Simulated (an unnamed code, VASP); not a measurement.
# One calculation of CoH, two programs

```
Co H
1.0
     0.00000    1.84296    1.84296
     1.84296    0.00000    1.84296
     1.84296    1.84296    0.00000
Co H
1 1
Direct
  0.03000 0.03000 0.97000
  0.47000 0.47000 0.53000
```

Change from the starting cell: shortest bond scaled by 1.12, PAW files.

Alike in both runs: task electric field gradients; functional r2SCAN; k mesh 13 × 13 × 13; occupations fermi-dirac, width 0.05 eV; collinear spin.

```csv
,VASP,unnamed code
version,VASP 6.6.1,unnamed code
potentials or method,"VASP PAW PBE potentials, release 64 (Co_sv, H)","PAW with the unnamed code's default frozen-core files, scalar-relativistic"
plane-wave cutoff (eV),560,500
valence electrons in the cell,18,18
```

|  | VASP | unnamed code | unnamed code less VASP |
| --- | --- | --- | --- |
| rms of the force components (eV/Å) | 0.356 | 0.342 | -0.0140 |
| net moment per atom (μB) | 0.71 | 0.71 | -0.001 |
| size of the moment on the site where the two differ most (μB) | 1.54 | 1.38 | -0.155 |
| size of Vzz on the site where it differs most (V/Å²) | 8.0 | 8.2 | +0.16 |

VASP's potentials were made for PBE, not for r2SCAN. Site moments also hang on the region over which each program counts them. Atom by atom the forces differ by 0.014 eV/Å (rms over components). The unnamed code's warnings: stability check not made.

How long it took:

- unnamed code: 20 s of wall time on 1 thread of an Intel Xeon 6975P-C (Granite Rapids), started by `dft run input.yaml --threads 1 --pin off --max-ram 3072MiB --backend cpu --events-out ev --progress --plain --runs-dir out`.

Each time is that of a single run on a shared host, so it is rough. A time includes anything else that the run computed. The unnamed code was a development build. These times show the scale of the cost.
